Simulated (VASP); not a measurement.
Input of a VASP 6.6.1 run:

Contents of INCAR:

```
  PREC = Accurate
  ENCUT = 500
  EDIFF = 1E-6
  ISMEAR = 0
  SIGMA = 0.01
  LREAL = False
  LASPH = True
  NELM = 120
  ALGO = Normal
  ISIF = 2
  LWAVE = False
  LCHARG = True
  GGA = PE
  LELF = True
  LVHAR = True
  NBANDS = 11
  GGA_COMPAT = False
```

File KPOINTS:

```
regular mesh
0
Gamma
  5 5 5
```

File POSCAR:

```
BP
1.0
    0.0000000000      2.2690000000      2.2690000000
    2.2690000000      0.0000000000      2.2690000000
    2.2690000000      2.2690000000      0.0000000000
B P
1 1
Direct
    0.0013807916      0.0032621148     -0.0051328222
    0.2495180967      0.2488615054      0.2517913810
```

Potentials or basis: VASP PAW PBE potentials, release 64 (B, P).

Command:

```bash
$ cat potpaw_PBE.64/B/POTCAR potpaw_PBE.64/P/POTCAR > POTCAR
$ mpirun -np 1 vasp_std > vasp.out
```

Q: Predict the pressure.

A: 1.3 GPa.

Q: Predict the largest force.

A: 0.378 eV/Å.

Forces on the atoms (eV/Å):
```
B    0.120  0.226 -0.278
P   -0.120 -0.226  0.278
```

Caveat: the k points lie up to 0.48 Å⁻¹ apart.

Cost: the PBE single point behind this (2 atoms in its input) took 10 s of wall time on one MPI rank of Intel Xeon 6975P-C (Granite Rapids). The host was shared, so the time is rough.
